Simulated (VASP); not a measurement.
Runs of VASP 6.6.1 on TeW. The structure is cubic, space group Fm-3m (No. 225). The conventional cell has a = 5.566 Å, b = 5.566 Å, c = 5.566 Å, α = 90.00°, β = 90.00°, γ = 90.00°. W (site symmetry m-3m) has 6 Te at 2.78 Å within 3.7 Å. Te (site symmetry m-3m) has 6 W at 2.78 Å within 3.7 Å. 

```tsv
fixed moment (μB)	pressure (GPa)	moment (μB)
0.25	-2.8	0.25
0.75	(b)	0.75
0.5	-2.7	0.50
-	-2.9	(a)
```

Alike in all rows: task single point; level PBEsol; potentials or basis VASP PAW PBE potentials, release 64 (W_sv, Te); spin collinear; cell as given; k mesh 14 × 14 × 14; cutoff (eV) 520; smearing gaussian 0.1 eV.

Q: Estimate the missing entries.

A: (a) 0.00; (b) -2.5.

Caveats: the PAW data sets were made with another functional, which shifts forces and pressure a little; the total moment is fixed, so each spin has its own Fermi level and the state may be an excited one (at least some runs).

Cost: 4 timed runs behind this (PBEsol single point; inputs of 2 atoms) needed 72 s to 2.4 min of wall time each, on one MPI rank of Intel Xeon 6975P-C (Granite Rapids). Launch command: `mpirun -np 1 vasp_std > vasp.out`. The hosts were shared with other jobs.
